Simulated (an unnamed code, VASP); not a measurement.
## KI in VASP and in the unnamed code

File POSCAR:

```
KI
1.0
    3.4075900414      3.4075900414      0.0000000000
   -3.4075900414      3.4075900414      0.0000000000
    0.0000000000      3.4075900414      3.4075900414
K I
1 1
Direct
    0.0000000000      0.0000000000      0.0000000000
    0.5000000000      0.5000000000      0.0000000000
```

The input INCAR.step1:

```
SYSTEM = KI
  PREC = Accurate
  ENCUT = 520
  ISMEAR = 0
  SIGMA = 0.01
  LREAL = .False.
  LASPH = .True.
  NELM = 80
  NBANDS = 15
  GGA = PE
  ALGO = Normal
  EDIFF = 1E-4
  LWAVE = .True.
  LCHARG = .False.
```

INCAR.step2

```
SYSTEM = KI
  PREC = Accurate
  ENCUT = 520
  EDIFF = 1E-6
  ISMEAR = 0
  SIGMA = 0.01
  LREAL = .False.
  LASPH = .True.
  NELM = 80
  ALGO = Normal
  ISIF = 2
  LWAVE = .False.
  LCHARG = .False.
  METAGGA = R2SCAN
  LMIXTAU = .True.
  NBANDS = 15
  ISTART = 1
```

Contents of KPOINTS:

```
regular mesh
0
Gamma
  6 6 6
  0 0 0
```

Input for the unnamed code:

```yaml
crystal:
  lattice:
    - [3.40759004138, 3.40759004138, 0.0]
    - [-3.40759004138, 3.40759004138, 0.0]
    - [0.0, 3.40759004138, 3.40759004138]
  atoms:
    - { symbol: K, position: [0.0, 0.0, 0.0] }
    - { symbol: I, position: [0.5, 0.5, 0.0] }
kpoints:
  mp_grid: { grid: [6, 6, 6] }
scf:
  occupations: { method: fixed }
  convergence: { dr2_threshold: 1.0e-10 }
hamiltonian:
  xc: r2scan
  pseudopotentials: { kind: paw }
output:
  forces: true
  stress: true
  eigenstates:
    kpoints:
      - [0.0, 0.0, 0.0]
      - [-0.5, -0.5, -0.5]
      - [-0.5, 0.5, 0.0]
      - [0.0, 0.0, -0.5]
      - [0.0, -0.5, -0.5]
      - [0.0, 0.5, 0.0]
      - [-0.5, 0.0, 0.0]
      - [-0.5, 0.0, -0.5]
  eigenvalues: true
```

Alike in both runs: task single point; functional r2SCAN; k mesh 6 × 6 × 6; no spin polarisation.

|  | VASP | unnamed code |
| --- | --- | --- |
| version | VASP 6.6.1 | unnamed code |
| potentials or method | VASP PAW PBE potentials, release 64 (K_sv, I) | PAW with the unnamed code's default frozen-core files, scalar-relativistic |
| plane-wave cutoff (eV) | 520 | 500 |
| occupations | gaussian, width 0.01 eV | fixed |
| valence electrons in the cell | 16 | 26 |

```tsv
	VASP	unnamed code	unnamed code less VASP
gap on the k mesh at the Fermi level (eV)	4.91	4.91	+0.003
pressure (GPa)	2.0	2.0	-0.01
```

VASP's potentials were made for PBE, not for r2SCAN. VASP's potentials hold 16 valence electrons a cell and the unnamed code's 26, so a difference there can come from the potentials and not from the codes.

Neither program's run includes spin-orbit coupling.

Cost of the runs:

- unnamed code: 2.8 s of wall time on 1 thread of an Intel Xeon 6975P-C (Granite Rapids), started by `dft run input.yaml --threads 1 --pin off --max-ram 3072MiB --backend cpu --events-out ev --progress --plain --runs-dir out`.

Each time is that of a single run on a host shared with other jobs, which can slow it. A run may also have computed things that aren't shown. The unnamed code was a development build.
